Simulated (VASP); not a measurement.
# Al4NiPd3 (P4/mmm) in VASP: a series of runs, part 2 of 2

VASP 6.6.1.

**3. Single point, PBE**

This run uses another cell than the first one, of 13.99 Å³/atom.

INCAR

```
SYSTEM = Al4NiPd3
PREC     = Accurate       ! precision mode
ENCUT    = 520            ! plane-wave cutoff, eV
EDIFF    = 1E-6           ! SCF threshold, eV
ISMEAR   = 0              ! smearing method
SIGMA    = 0.1            ! smearing width, eV
LREAL    = .FALSE.        ! projectors in reciprocal space
LASPH    = .TRUE.         ! aspherical terms in the spheres
NELM     = 60             ! most SCF steps
ALGO     = Fast           ! electronic algorithm
ISIF     = 2              ! what is computed and relaxed
LWAVE    = .FALSE.        ! write WAVECAR
LCHARG   = .FALSE.        ! write CHGCAR
GGA      = PE             ! functional
NBANDS   = 36             ! bands
```

KPOINTS

```
Automatic mesh
0
G
  10 10 6
  0 0 0
```

POSCAR

```
Al4NiPd3
1.0
    4.2767390000      0.0000000000      0.0000000000
    0.0000000000      4.2767390000      0.0000000000
    0.0000000000      0.0000000000      6.1194130000
Al Ni Pd
4 1 3
Direct
    0.5000000000      0.0000000000      0.7590980000
    0.0000000000      0.5000000000      0.7590980000
    0.5000000000      0.0000000000      0.2409020000
    0.0000000000      0.5000000000      0.2409020000
    0.5000000000      0.5000000000      0.0000000000
    0.0000000000      0.0000000000      0.0000000000
    0.0000000000      0.0000000000      0.5000000000
    0.5000000000      0.5000000000      0.5000000000
```

Potentials or basis: VASP PAW PBE potentials, release 64 (Al, Ni, Pd).

Started as:

```bash
$ cat potpaw_PBE.64/Al/POTCAR potpaw_PBE.64/Ni/POTCAR potpaw_PBE.64/Pd/POTCAR > POTCAR
$ mpirun -np 1 vasp_std > vasp.out
```

OUTCAR:

```text
SYSTEM = Al4NiPd3
   PREC = Accurate
   ENCUT = 520
   EDIFF = 1E-6
   ISMEAR = 0
   LREAL = .FALSE.
   LASPH = .TRUE.
   NELM = 60
   ISIF = 2
   GGA = PE

 ion  position               nearest neighbor table
   1  0.500  0.000  0.759-   5 2.60   6 2.60   5 2.60   6 2.60   7 2.66   8 2.66   8 2.66   7 2.66
                             3 2.95   2 3.02   2 3.02   2 3.02   2 3.02   3 3.17
   2  0.000  0.500  0.759-   5 2.60   6 2.60   6 2.60   5 2.60   7 2.66   7 2.66   8 2.66   8 2.66
                             4 2.95   1 3.02   1 3.02   1 3.02   1 3.02   4 3.17
   3  0.500  0.000  0.241-   5 2.60   6 2.60   5 2.60   6 2.60   7 2.66   8 2.66   8 2.66   7 2.66
                             1 2.95   4 3.02   4 3.02   4 3.02   4 3.02   1 3.17
   4  0.000  0.500  0.241-   5 2.60   6 2.60   6 2.60   5 2.60   7 2.66   7 2.66   8 2.66   8 2.66
                             2 2.95   3 3.02   3 3.02   3 3.02   3 3.02   2 3.17
   5  0.500  0.500  0.000-   1 2.60   2 2.60   3 2.60   4 2.60   1 2.60   3 2.60   2 2.60   4 2.60
                             6 3.02   6 3.02   6 3.02   6 3.02   8 3.06   8 3.06
   6  0.000  0.000  0.000-   1 2.60   2 2.60   3 2.60   4 2.60   2 2.60   4 2.60   1 2.60   3 2.60
                             5 3.02   5 3.02   5 3.02   5 3.02   7 3.06   7 3.06
   7  0.000  0.000  0.500-   1 2.66   2 2.66   3 2.66   4 2.66   2 2.66   4 2.66   1 2.66   3 2.66
                             8 3.02   8 3.02   8 3.02   8 3.02   6 3.06   6 3.06
   8  0.500  0.500  0.500-   1 2.66   2 2.66   3 2.66   4 2.66   1 2.66   3 2.66   2 2.66   4 2.66
                             7 3.02   7 3.02   7 3.02   7 3.02   5 3.06   5 3.06

  LATTYP: Found a simple tetragonal cell.
 ALAT       =     4.2767390000
 C/A-ratio  =     1.4308595872

  Lattice vectors:

 A1 = (   4.2767390000,   0.0000000000,   0.0000000000)
 A2 = (   0.0000000000,   4.2767390000,   0.0000000000)
 A3 = (   0.0000000000,   0.0000000000,   6.1194130000)

Analysis of symmetry for initial positions (statically):
=====================================================================
 Subroutine PRICEL returns:
 Original cell was already a primitive cell.

 Routine SETGRP: Setting up the symmetry group for a
 simple tetragonal supercell.

 Subroutine GETGRP returns: Found 16 space group operations
 (whereof 16 operations were pure point group operations)
 out of a pool of 16 trial point group operations.

The static configuration has the point symmetry D_4h.

Analysis of symmetry for dynamics (positions and initial velocities):
=====================================================================
 Subroutine PRICEL returns:
 Original cell was already a primitive cell.

 Routine SETGRP: Setting up the symmetry group for a
 simple tetragonal supercell.

 Subroutine GETGRP returns: Found 16 space group operations
 (whereof 16 operations were pure point group operations)
 out of a pool of 16 trial point group operations.

The dynamic configuration has the point symmetry D_4h.

 Subroutine INISYM returns: Found 16 space group operations
 (whereof 16 operations are pure point group operations),
 and found     1 'primitive' translations

----------------------------------------------------------------------------------------

                                     Primitive cell

  volume of cell :     111.9271

  direct lattice vectors                    reciprocal lattice vectors
     4.276739000  0.000000000  0.000000000     0.233823013  0.000000000  0.000000000
[... 82 lines left out ...]
   total plane-waves  NPLWV =  49152
   dimension x,y,z NGX =    32 NGY =   32 NGZ =   48
   dimension x,y,z NGXF=    64 NGYF=   64 NGZF=   96
   ions per type =               4   1   3
   NGX,Y,Z   is equivalent  to a cutoff of  12.44, 12.44, 13.04 a.u.
   NGXF,Y,Z  is equivalent  to a cutoff of  24.88, 24.88, 26.08 a.u.
 SYSTEM =  Al4NiPd3
   PREC   = accura    normal or accurate (medium, high low for compatibility)
   ISTART =      0    job   : 0-new  1-cont  2-samecut
   ICHARG =      2    charge: 1-file 2-atom 10-const
   ISPIN  =      1    spin polarized calculation?
   LNONCOLLINEAR =      F non collinear calculations
   LSORBIT =      F    spin-orbit coupling
   LASPH  =      T    aspherical Exc in radial PAW
   ENCUT  =  520.0 eV  38.22 Ry    6.18 a.u.   7.95  7.95 11.38*2*pi/ulx,y,z
   NELM   =     60;   NELMIN=  2; NELMDL= -5     # of ELM steps
   EDIFF  = 0.1E-05   stopping-criterion for ELM
   LREAL  =      F    real-space projection
   EDIFFG = 0.1E-04   stopping-criterion for IOM
   NSW    =      0    number of steps for IOM
   IBRION =     -1    ionic relax: 0-MD 1-quasi-New 2-CG
   NFREE  =      0    steps in history (QN), initial steepest desc. (CG)
   ISIF   =      2    stress and relaxation
   ISYM   =      2    0-nonsym 1-usesym 2-fastsym
   POTIM  = 0.5000    time-step for ionic-motion
   TEBEG  =    0.0;   TEEND  =   0.0 temperature during run
   PSTRESS=    0.0 pullay stress
   NELECT =      52.0000    total number of electrons
   NUPDOWN=      -1.0000    fix difference up-down
   EMIN   =  10.00;   EMAX   =-10.00  energy-range for DOS
   EFERMI =   0.00;   METHOD = LEGACY
   ISMEAR =     0;   SIGMA  =   0.10  broadening in eV -4-tet -1-fermi 0-gaus
   EFERMI_NEDOS =   21; number of points for ismear=-14 and -15
   IALGO  =     68    algorithm
   IMIX   =      4    mixing-type and parameters
     AMIX     =   0.40;   BMIX     =  1.00
     AMIX_MAG =   1.60;   BMIX_MAG =  1.00
  volume/ion in A,a.u.               =      13.99        94.42
  Fermi-wavevector in a.u.,A,eV,Ry     =   1.267937  2.396053 21.873585  1.607663
  Thomas-Fermi vector in A             =   2.401058
   LORBIT       =      0    0 simple, 1 ext, 2 COOP (PROOUT), +10 PAW based schemes
   GGA     = PE    functional components
   LHFCALC =     F    Hartree Fock is set to
   AEXX    =    0.0000 exact exchange contribution
   IVDW    =     0    specifies the selected vdW correction
   LEPSILON=     F    determine dielectric tensor
   LRPA    =     F    only Hartree local field effects (RPA)
 non-spin polarized calculation
 RMM-DIIS sequential band-by-band and
 Gauss-broadening in eV      SIGMA  =   0.10
  energy-cutoff  :      520.00
  volume of cell :      111.93
 maximum number of plane-waves:      3048
 NGX is ok and might be reduce to    32
   NGX = 15   NGY = 15   NGZ = 23

 number of electron      51.9999979 magnetization

 Free energy of the ion-electron system (eV)
  ---------------------------------------------------
  ext. energy  EPLUGINS =         0.00000000
  ---------------------------------------------------
  free energy    TOTEN  =       -42.44325116 eV

  energy without entropy =      -42.42774126  energy(sigma->0) =      -42.43549621

 E-fermi :  10.1234     XC(G=0): -11.9459

 val. band max:       10.1097391965   @ k =   0.2000   0.2000   0.1667
 cond. band min:      10.1320618229   @ k =   0.3000   0.0000   0.0000
 fundamental gap:      0.0223226264
 Fermi energy:        10.1234391558

 k-point     1 :       0.0000    0.0000    0.0000
  band No.  band energies     occupation
      1      -0.4018      2.00000
      2       3.3188      2.00000
      3       3.4044      2.00000
      4       3.4410      2.00000
      5       4.5170      2.00000
      6       4.5170      2.00000
[... 925 lines left out ...]
     35      15.6714      0.00000
     36      16.2116      0.00000

 [... further k-points ...]

------------------------ aborting loop because EDIFF is reached ----------------------------------------

  FORCE on cell =-STRESS in cart. coord.  units (eV):
  Direction    XX          YY          ZZ          XY          YZ          ZX
  --------------------------------------------------------------------------------------
  -------------------------------------------------------------------------------------
  Total       -0.1406040     -0.1406040     -0.1111305      0.0000000      0.0000000      0.0000000
  in kB       -2.0126715     -2.0126715     -1.5907742      0.0000000      0.0000000      0.0000000
  external PRESSURE =      -1.8720391 kB  Pullay stress =       0.0000000 kB

 VOLUME and BASIS-vectors are now :
 -----------------------------------------------------------------------------
  energy-cutoff  :      520.00
  volume of cell :      111.93
      direct lattice vectors                 reciprocal lattice vectors
     4.276739000  0.000000000  0.000000000     0.233823013  0.000000000  0.000000000
     0.000000000  4.276739000  0.000000000     0.000000000  0.233823013  0.000000000
     0.000000000  0.000000000  6.119413000     0.000000000  0.000000000  0.163414367

 POSITION                                       TOTAL-FORCE (eV/Angst)
 -----------------------------------------------------------------------------------
      2.13837      0.00000      4.64523         0.000000      0.000000      0.001547
      0.00000      2.13837      4.64523         0.000000     -0.000000      0.001547
      2.13837      0.00000      1.47418        -0.000000     -0.000000     -0.001547
      0.00000      2.13837      1.47418         0.000000      0.000000     -0.001547
      2.13837      2.13837      0.00000         0.000000     -0.000000      0.000000
      0.00000      0.00000      0.00000         0.000000     -0.000000      0.000000
      0.00000      0.00000      3.05971         0.000000     -0.000000      0.000000
      2.13837      2.13837      3.05971         0.000000     -0.000000      0.000000
 -----------------------------------------------------------------------------------
    total drift:                                0.000000     -0.000000     -0.000000

  FREE ENERGIE OF THE ION-ELECTRON SYSTEM (eV)
  ---------------------------------------------------
  free  energy   TOTEN  =       -42.4432511631 eV

  energy  without entropy=      -42.4277412583  energy(sigma->0) =      -42.43549621
```

Wall time 3.1 min (1 thread of AMD EPYC 9R45 (Zen 5), shared host); peak memory 0.4 GiB.

What came out:

| Quantity | Value |
| --- | --- |
| Free energy | -42.4433 eV |
| Pressure | -0.2 GPa |
| Band gap on the k mesh | zero (bands 26 and 27 overlap by 3.14 eV) |

Levels at points of the mesh, in eV from the Fermi level:
```csv
k point,band 24,band 25,band 26,band 27,band 28,band 29
"(0.00, 0.00, 0.00)",-1.16,-0.88,1.61,1.97,2.29,2.33
"(0.50, 0.00, 0.00)",-1.21,-0.88,-0.68,1.01,1.17,2.31
"(0.50, 0.50, 0.00)",-1.80,-1.69,-1.32,-0.91,-0.74,1.81
"(0.00, 0.00, 0.50)",-0.46,0.02,0.02,0.46,0.78,1.77
"(0.50, 0.00, 0.50)",-1.89,2.00,2.20,2.38,2.53,2.56
"(0.50, 0.50, 0.50)",-1.82,-0.97,-0.94,-0.94,-0.76,4.38
```

Spin polarisation is off, so any magnetic state and its effect on volume and gap are missing.

**4. Single point, PBE (14.41 Å³/atom)**

This run uses another cell than the first one, of 14.41 Å³/atom.

INCAR

```
PREC = Accurate ; ENCUT = 520
EDIFF = 1E-6 ; ISMEAR = 0
SIGMA = 0.1 ; LREAL = F
LASPH = T ; NELM = 60
ALGO = Fast ; ISIF = 2
LWAVE = F ; LCHARG = F
GGA = PE ; NBANDS = 36
```

KPOINTS

```
regular mesh
0
Gamma
  10 10 6
```

Edit POSCAR of step 3 so:

```diff
@@ -2,5 +2,5 @@
 1.0
-    4.2767390000      0.0000000000      0.0000000000
-    0.0000000000      4.2767390000      0.0000000000
-    0.0000000000      0.0000000000      6.1194130000
+    4.3190857045      0.0000000000      0.0000000000
+    0.0000000000      4.3190857045      0.0000000000
+    0.0000000000      0.0000000000      6.1800051881
 Al Ni Pd
```

Started as:

```bash
$ cat potpaw_PBE.64/Al/POTCAR potpaw_PBE.64/Ni/POTCAR potpaw_PBE.64/Pd/POTCAR > POTCAR
$ mpirun -np 1 vasp_std > vasp.out
```

Run time: 3.2 min. Hardware: 1 thread of AMD EPYC 9R45 (Zen 5), shared host; peak memory 0.41 GiB.

The run converged. Its results:

| Item | Value |
| --- | --- |
| Free energy | -42.3977 eV |
| Pressure | -4.3 GPa |
| Band gap on the k mesh | zero (bands 26 and 27 overlap by 3.08 eV) |

Levels at points of the mesh, in eV from the Fermi level:
```tsv
k point	band 23	band 24	band 25	band 26	band 27	band 28	band 29	band 30
(0.00, 0.00, 0.00)	-1.53	-1.12	-0.86	1.44	1.91	2.32	2.33	2.36
(0.50, 0.00, 0.00)	-1.63	-1.16	-0.87	-0.66	1.00	1.15	2.22	2.80
(0.50, 0.50, 0.00)	-1.74	-1.74	-1.65	-1.29	-0.90	-0.72	1.75	1.96
(0.00, 0.00, 0.50)	-0.42	-0.42	0.05	0.05	0.44	0.75	1.73	1.83
(0.50, 0.00, 0.50)	-1.98	-1.81	1.96	2.16	2.33	2.48	2.50	2.53
(0.50, 0.50, 0.50)	-1.74	-1.74	-0.96	-0.93	-0.92	-0.73	4.26	4.26
```

Caveat: the cell stands under tension.

**5. Single point, PBE (14.83 Å³/atom)**

This run uses another cell than the first one, of 14.83 Å³/atom.

INCAR

```
PREC = Accurate
ENCUT = 520
EDIFF = 1E-6
ISMEAR = 0
SIGMA = 0.1
LREAL = False
LASPH = True
NELM = 100
ALGO = Fast
ISIF = 2
LWAVE = False
LCHARG = False
GGA = PE
NBANDS = 36
```

KPOINTS is that of step 4.

Edit POSCAR of step 4 so:

```diff
@@ -2,5 +2,5 @@
 1.0
-    4.3190857045      0.0000000000      0.0000000000
-    0.0000000000      4.3190857045      0.0000000000
-    0.0000000000      0.0000000000      6.1800051881
+    4.3606179226      0.0000000000      0.0000000000
+    0.0000000000      4.3606179226      0.0000000000
+    0.0000000000      0.0000000000      6.2394319605
 Al Ni Pd
```

Started as:

```bash
$ cat potpaw_PBE.64/Al/POTCAR potpaw_PBE.64/Ni/POTCAR potpaw_PBE.64/Pd/POTCAR > POTCAR
$ mpirun -np 1 vasp_std > vasp.out
```

Run time: 2.9 min. Hardware: 1 thread of AMD EPYC 9R45 (Zen 5), shared host; peak memory 0.41 GiB.

It converged, with:

- Free energy: -42.2697 eV
- Pressure: -7.9 GPa
- Band gap on the k mesh: zero (bands 26 and 27 overlap by 3.02 eV)

Levels at points of the mesh, in eV from the Fermi level:
| k point | band 22 | band 23 | band 24 | band 25 | band 26 | band 27 | band 28 | band 29 | band 30 | band 31 |
| --- | --- | --- | --- | --- | --- | --- | --- | --- | --- | --- |
| (0.00, 0.00, 0.00) | -1.62 | -1.50 | -1.08 | -0.84 | 1.29 | 1.85 | 2.18 | 2.34 | 2.39 | 2.39 |
| (0.50, 0.00, 0.00) | -1.79 | -1.59 | -1.12 | -0.86 | -0.64 | 0.99 | 1.12 | 2.13 | 2.69 | 4.37 |
| (0.50, 0.50, 0.00) | -1.78 | -1.68 | -1.68 | -1.61 | -1.26 | -0.88 | -0.71 | 1.69 | 1.90 | 2.14 |
| (0.00, 0.00, 0.50) | -1.09 | -0.38 | -0.38 | 0.08 | 0.08 | 0.42 | 0.71 | 1.69 | 1.70 | 2.20 |
| (0.50, 0.00, 0.50) | -1.96 | -1.91 | -1.74 | 1.93 | 2.12 | 2.28 | 2.43 | 2.44 | 2.47 | 2.50 |
| (0.50, 0.50, 0.50) | -1.79 | -1.67 | -1.67 | -0.95 | -0.92 | -0.90 | -0.71 | 4.15 | 4.15 | 4.25 |

Caveat: the cell stands under tension. Spin polarisation is off, so any magnetic state and its effect on volume and gap are missing.

**6. Summary**

| cell | gap on the mesh (eV) | pressure (GPa) |
| --- | --- | --- |
| a = 4.234, b = 4.234, c = 6.058 Å, 8 atoms | none | 5.1 |
| a = 4.277, b = 4.277, c = 6.119 Å, 8 atoms | none | -0.2 |
| a = 4.319, b = 4.319, c = 6.180 Å, 8 atoms | none | -4.3 |
| a = 4.361, b = 4.361, c = 6.239 Å, 8 atoms | none | -7.9 |

Alike in all rows: task single point; level PBE; potentials or basis VASP PAW PBE potentials, release 64 (Al, Ni, Pd); no spin polarisation; k mesh 10 × 10 × 6; cutoff (eV) 520; smearing gaussian 0.1 eV.

Caveats: the cell stands under tension (at least some runs); the cell stands under pressure (at least some runs).

Total energies depend on the potentials used, so only differences within one code and one set of settings carry meaning.

The gap in the log of VASP goes by the Fermi energy; the results here count the filled bands.